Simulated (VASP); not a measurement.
## Bi2Te5: single point with PBE

Bi2Te5:

```
Bi Te
1.0
     8.78393    0.00000    0.00000
     0.00000    8.78393    0.00000
     0.00000    0.00000    3.30600
Bi Te
2 5
Direct
  0.50000 0.00000 0.00000
  0.00000 0.50000 0.00000
  0.73895 0.73895 0.00000
  0.26105 0.26105 0.00000
  0.26105 0.73895 0.00000
  0.73895 0.26105 0.00000
  0.50000 0.50000 0.50000
```

The cell was generated, and may not be a known phase.

```json
{
  "Program": "VASP 6.6.1",
  "Task": "single point",
  "Functional": "PBE",
  "Potentials or basis": "VASP PAW PBE potentials, release 64 (Bi_d, Te)",
  "Cutoff": "520 eV",
  "k mesh": "4 × 4 × 4",
  "Occupations": "gaussian, width 0.1 eV",
  "Spin": "no spin polarisation"
}
```

```
Pressure               : 0.1 GPa
Largest force          : 0.011 eV/Å
Band gap on the k mesh : zero (bands 30 and 31 overlap by 2.57 eV)
```

Forces in eV/Å, atoms in the order of the input:
```
Bi   0.000  0.000  0.000
Bi   0.000  0.000  0.000
Te  -0.008 -0.008  0.000
Te   0.008  0.008  0.000
Te   0.008 -0.008  0.000
Te  -0.008  0.008  0.000
Te   0.000  0.000  0.000
```

Levels at points of the mesh, in eV from the Fermi level:
```csv
k point,band 28,band 29,band 30,band 31,band 32,band 33
"(0.00, 0.00, 0.00)",0.72,0.72,0.85,2.16,2.16,2.37
"(0.50, 0.00, 0.00)",0.98,1.84,1.85,1.91,2.00,2.21
"(0.50, 0.50, 0.00)",0.93,0.93,1.01,1.88,1.88,2.27
"(0.00, 0.00, 0.50)",-0.87,-0.71,-0.71,-0.64,-0.13,-0.08
"(0.50, 0.00, 0.50)",-2.39,-0.98,-0.76,-0.72,-0.60,-0.26
"(0.50, 0.50, 0.50)",-1.33,-1.12,-0.64,-0.64,-0.22,-0.22
```

It took 2 min on 1 thread of Intel(R) Xeon(R) 6975P-C (Granite Rapids) (shared host), peak memory 0.43 GiB.

Caveat: the k points lie up to 0.48 Å⁻¹ apart, too coarse for converged energies and pressures of a metal; spin-orbit coupling is left out, which moves the levels of the heavy elements.
